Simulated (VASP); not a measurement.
Input of a VASP 6.6.1 run:

Contents of POSCAR:

```
Mn2Hg5
1.0
    9.7577000000      0.0000000000      0.0000000000
    0.0000000000      9.7577000000      0.0000000000
    0.0000000000      0.0000000000      2.9980000000
Mn Hg
4 10
Direct
    0.1800000000      0.6800000000      0.5000000000
    0.3200000000      0.1800000000      0.5000000000
    0.8200000000      0.3200000000      0.5000000000
    0.6800000000      0.8200000000      0.5000000000
    0.0630000000      0.2040000000      0.0000000000
    0.7960000000      0.0630000000      0.0000000000
    0.9370000000      0.7960000000      0.0000000000
    0.2040000000      0.9370000000      0.0000000000
    0.5630000000      0.2960000000      0.0000000000
    0.2960000000      0.4370000000      0.0000000000
    0.4370000000      0.7040000000      0.0000000000
    0.7040000000      0.5630000000      0.0000000000
    0.0000000000      0.5000000000      0.0000000000
    0.5000000000      0.0000000000      0.0000000000
```

INCAR.step1

```
SYSTEM = Mn2Hg5
PREC = Accurate
ENCUT = 520
ISMEAR = -1
SIGMA = 0.05
LREAL = .False.
LASPH = .True.
NELM = 150
ISPIN = 2
MAGMOM = 4.5 4.5 4.5 4.5 0 0 0 0 0 0 0 0 0 0
LMAXMIX = 4
NBANDS = 103
GGA = PE
ALGO = Normal
EDIFF = 1E-4
LWAVE = .True.
LCHARG = .False.
LUSENCCL = .False.
```

Contents of INCAR.step2:

```
SYSTEM = Mn2Hg5
PREC = Accurate
ENCUT = 520
EDIFF = 1E-7
ISMEAR = -1
SIGMA = 0.05
LREAL = .False.
LASPH = .True.
NELM = 150
ALGO = Normal
ISIF = 2
LWAVE = .False.
LCHARG = .False.
ISPIN = 2
MAGMOM = 4.5 4.5 4.5 4.5 0 0 0 0 0 0 0 0 0 0
LORBIT = 11
LMAXMIX = 4
METAGGA = R2SCAN
LMIXTAU = .True.
NBANDS = 103
ISTART = 1
LUSENCCL = .False.
```

KPOINTS

```
regular mesh
0
Gamma
  3 3 10
  0 0 0
```

Potentials or basis: VASP PAW PBE potentials, release 64 (Mn_pv, Hg).

Command:

```sh
$ cat potpaw_PBE.64/Mn_pv/POTCAR potpaw_PBE.64/Hg/POTCAR > POTCAR
$ cp INCAR.step1 INCAR
$ mpirun -np 1 vasp_std > vasp.out
$ cp INCAR.step2 INCAR
$ mpirun -np 1 vasp_std > vasp.out
```

Q: Estimate the site moments.

A: Mn +4.09; Hg -0.03, -0.05 (each value once) μB.

Q: Predict the pressure.

A: 2.6 GPa.

Q: Estimate the net moment.

A: 16.31 μB per cell.

Forces on the atoms (eV/Å):
```
Mn   0.040  0.040  0.000
Mn  -0.040  0.040  0.000
Mn  -0.040 -0.040  0.000
Mn   0.040 -0.040  0.000
Hg   0.035 -0.073  0.000
Hg   0.073  0.035  0.000
Hg  -0.035  0.073  0.000
Hg  -0.073 -0.035  0.000
Hg   0.035  0.073  0.000
Hg   0.073 -0.035  0.000
Hg  -0.035 -0.073  0.000
Hg  -0.073  0.035  0.000
Hg   0.000  0.000  0.000
Hg   0.000  0.000  0.000
```

Caveat: the PAW data sets were made with another functional, which shifts forces and pressure a little.

The r2SCAN single point behind this (14 atoms in its input) took 20 min of wall time on one NVIDIA H100 GPU, with one MPI rank of AMD EPYC 7R13 (Zen 3). The host and GPU were shared with other jobs, which can slow a run.
